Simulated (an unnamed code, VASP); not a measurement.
**Sc in VASP and in the unnamed code**

The input INCAR:

```
PREC = Accurate
ENCUT = 520
EDIFF = 1E-6
ISMEAR = 0
SIGMA = 0.1
LREAL = F
LASPH = T
NELM = 60
ALGO = Normal
ISIF = 2
LWAVE = F
LCHARG = T
GGA = PE
LELF = T
LVHAR = T
NBANDS = 12
```

File KPOINTS:

```
regular mesh
0
Gamma
  16 16 16
```

File POSCAR:

```
Sc
1.0
   -1.9172054859      1.9172054859      1.7176030000
    1.9172054859     -1.9172054859      1.7176030000
    1.9172054859      1.9172054859     -1.7176030000
Sc
1
Direct
    0.0000000000      0.0000000000      0.0000000000
```

Input for the unnamed code:

```yaml
crystal:
  lattice:
    - [-1.9172054859, 1.9172054859, 1.717603]
    - [1.9172054859, -1.9172054859, 1.717603]
    - [1.9172054859, 1.9172054859, -1.717603]
  atoms:
    - { symbol: Sc, position: [0.0, 0.0, 0.0] }
basis:
  ecutwfc: 420
kpoints:
  mp_grid: { grid: [16, 16, 16] }
hamiltonian:
  xc: pbe
scf:
  occupations: { method: gaussian, width: 0.1 }
output:
  forces: true
  stress: true
  eigenvalues: true
  populations: true
```

Alike in both runs: task single point; functional PBE; k mesh 16 × 16 × 16; occupations gaussian, width 0.1 eV; no spin polarisation.

|  | VASP | unnamed code |
| --- | --- | --- |
| version | VASP 6.6.1 | unnamed code |
| potentials or method | VASP PAW PBE potentials, release 64 (Sc_sv) | scalar-relativistic, plane waves, PAW |
| plane-wave cutoff (eV) | 520 | 420 |
| valence electrons in the cell | 11 | 11 |

The unnamed code gave:

- gap on the k mesh at the Fermi level (eV): none
- pressure (GPa): -0.8
- traceless stress, the component that is largest in VASP (GPa): 0.69

Problem. What did VASP give for the same quantities?

Solution. gap on the k mesh at the Fermi level (eV): none; pressure (GPa): -0.8; traceless stress, the component that is largest in VASP (GPa): 0.68.

A gap of «none» marks a metal or a gap that the smearing closes.
